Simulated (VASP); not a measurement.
Wanted: the native input for a VASP 6.6.1 run.

```yaml
Task: single point
Functional: PBE
Dispersion: D3(BJ)
Potentials_or_basis: VASP PAW PBE potentials, release 64 (Sn_d, S, K_sv)
Cutoff: 520 eV
k_mesh: 2 × 2 × 1
Occupations: fermi-dirac, width 0.05 eV
Spin: collinear spin, zero start
Starting_moments: "[0.0, 0.0, 0.0, 0.0, 0.0, 0.0, 0.0, 0.0, 0.0, 0.0, 0.0, 0.0, 0.0] μB"
Dipole_correction: no
Further_INCAR_settings: ALGO = Normal; EDIFF = 1e-07; NBANDS = 72
```

The structure of KSn4S8 lies in POSCAR:

```
KSn4S8
1.0
    7.4000000000      0.0000000000      0.0000000000
   -3.7000000000      6.4085880000      0.0000000000
    0.0000000000      0.0000000000     15.9000000000
Sn S K
4 8 1
Direct
    0.0001165457     -0.0006547464      0.1547233333
   -0.0017877394      0.4982010078      0.1516427673
    0.4976232023     -0.0007006224      0.1545404403
    0.4976478096      0.4969453490      0.1543371069
    0.3317155867      0.1651711734      0.2500601887
    0.1666571183      0.3289907231      0.0616506918
    0.3319966941      0.6654812261      0.2492595597
    0.1669650498      0.8362403700      0.0617878616
    0.8312640784      0.1637214001      0.2494805660
    0.6608312485      0.3293933079      0.0615524528
    0.8318176847      0.6659529369      0.2493422642
    0.6657302382      0.8324223682      0.0633810063
    0.6634472760      0.8296840115      0.3866696855
```

These files were run (other wordings do the same):

INCAR

```
SYSTEM = KSn4S8
  PREC = Accurate
  ENCUT = 520
  EDIFF = 1E-7
  ISMEAR = -1
  SIGMA = 0.05
  LREAL = .False.
  LASPH = .True.
  NELM = 150
  ALGO = Normal
  ISIF = 2
  LWAVE = .False.
  LCHARG = .False.
  ISPIN = 2
  MAGMOM = 0 0 0 0 0 0 0 0 0 0 0 0 0
  LORBIT = 11
  GGA = PE
  IVDW = 12
  NBANDS = 72
  LUSENCCL = .False.
```

KPOINTS

```
Automatic mesh
0
Gamma
  2 2 1
  0 0 0
```

Potentials or basis: VASP PAW PBE potentials, release 64 (Sn_d, S, K_sv).

Command:

```bash
$ cat potpaw_PBE.64/Sn_d/POTCAR potpaw_PBE.64/S/POTCAR potpaw_PBE.64/K_sv/POTCAR > POTCAR
$ mpirun -np 1 vasp_std > vasp.out
```

Results of the run:

| Item | Value |
| --- | --- |
| Largest force | 0.033 eV/Å |
| Net moment | 0.00 μB per cell |
| Valence electrons inside the program's atomic spheres | Sn 12.18, 12.17 (each value once); S 3.70, 3.72, 3.69 (each value once); K 7.56 |
| Dispersion energy per atom | -0.231 eV |

Caveat: the k points lie up to 0.49 Å⁻¹ apart.

Wall time 110 s on 1 × NVIDIA H100 80GB with 1 thread of AMD EPYC 7R13 Processor (Zen 3), on a shared host, peak memory 1.9 GiB.
